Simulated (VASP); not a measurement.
Here is a VASP 6.6.1 calculation.

INCAR

```
SYSTEM = VN
ALGO = Normal
EDIFF = 1E-6
ENCUT = 600
GGA = PE
GGA_COMPAT = .False.
ISIF = 2
ISMEAR = 0
LASPH = .True.
LCHARG = .False.
LREAL = .False.
LWAVE = .False.
NBANDS = 16
NELM = 120
PREC = Accurate
SIGMA = 0.1
```

File KPOINTS:

```
k-points
0
Gamma
  18 18 18
  0 0 0
```

Contents of POSCAR:

```
VN
1.0
    0.0000000000      2.0582701511      2.0582701511
    2.0582701511      0.0000000000      2.0582701511
    2.0582701511      2.0582701511      0.0000000000
V N
1 1
Direct
    0.0000000000      0.0000000000      0.0000000000
    0.5000000000      0.5000000000      0.5000000000
```

Potentials or basis: VASP PAW PBE potentials, release 64 (V_sv, N).

Run with:

```console
$ cat potpaw_PBE.64/V_sv/POTCAR potpaw_PBE.64/N/POTCAR > POTCAR
$ mpirun -np 1 vasp_std > vasp.out
```

Problem. Estimate the band gap on the k mesh.

Solution. Zero (bands 9 and 10 overlap by 2.13 eV).

Problem. Predict the pressure.

Solution. 0.5 GPa.

Caveat: the run has no spin polarisation. With open d or f shells a metallic result of PBE can be an artefact of self-interaction; +U or a hybrid may open a gap.

The PBE single point behind this (2 atoms in its input) took 69 s on one MPI rank of Intel Xeon 8259CL. The host was shared with other jobs, which can slow a run.
